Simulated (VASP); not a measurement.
ZnO:

```
CELL_PARAMETERS angstrom
5.51757 0.00000 0.00000
0.00000 5.51757 0.00000
0.00000 0.00000 3.25878
ATOMIC_POSITIONS crystal
Zn 0.18197 0.18197 0.50000
Zn 0.81803 0.81803 0.50000
Zn 0.68197 0.31803 0.00000
Zn 0.31803 0.68197 0.00000
O 0.81725 0.18275 0.50000
O 0.18275 0.81725 0.50000
O 0.68275 0.68275 0.00000
O 0.31725 0.31725 0.00000
```

- Program: VASP 6.6.1
- Task: relaxation of cell and atoms
- Functional: PBE
- Potentials or basis: VASP PAW PBE potentials, release 64 (Zn, O)
- Cutoff: 600 eV
- k mesh: 6 × 6 × 8
- Occupations: gaussian, width 0.02 eV
- Spin: no spin polarisation

At the start: pressure 5.9 GPa; volume 12.40 Å³/atom.

Task: Where does the relaxation end?

Result: Over 14 steps the energy falls by 9.9 meV/atom and the volume is 12.97 Å³/atom (+4.6 %); space group P4_2/mnm (No. 136, to 0.1 Å) before and after.

The path:
```csv
step,energy change (eV),largest force (eV/Å),pressure (GPa),volume (Å³)
1,0.0000,0.0354,5.87,99.21
2,-0.0583,0.0369,-2.41,105.88
3,-0.0771,0.0225,0.06,103.58
4,-0.0770,0.0234,-0.03,103.67
5,-0.0777,0.0366,-0.08,103.71
6,-0.0781,0.0490,-0.08,103.74
7,-0.0781,0.0744,-0.06,103.81
8,-0.0783,0.0610,-0.11,103.78
9,-0.0787,0.0455,-0.02,103.75
10,-0.0791,0.0103,0.06,103.68
11,-0.0791,0.0049,0.13,103.67
12,-0.0791,0.0061,0.11,103.67
13,-0.0791,0.0081,0.16,103.67
14,-0.0792,0.0037,0.02,103.78
```

Final structure:
```
Zn O
1.0
     5.61908    0.00000    0.00000
     0.00000    5.61908    0.00000
     0.00000    0.00000    3.28678
Zn O
4 4
Direct
  0.18159 0.18159 0.50000
  0.81841 0.81841 0.50000
  0.68159 0.31841 0.00000
  0.31841 0.68159 0.00000
  0.81840 0.18160 0.50000
  0.18160 0.81840 0.50000
  0.68160 0.68160 0.00000
  0.31840 0.31840 0.00000
```

Timing: the PBE cell relaxation behind this (8 atoms in its input) took 15 min of wall time on one MPI rank of Intel Xeon 6975P-C (Granite Rapids). The command was `mpirun -np 1 vasp_std > vasp.out`. The host was shared with other jobs.
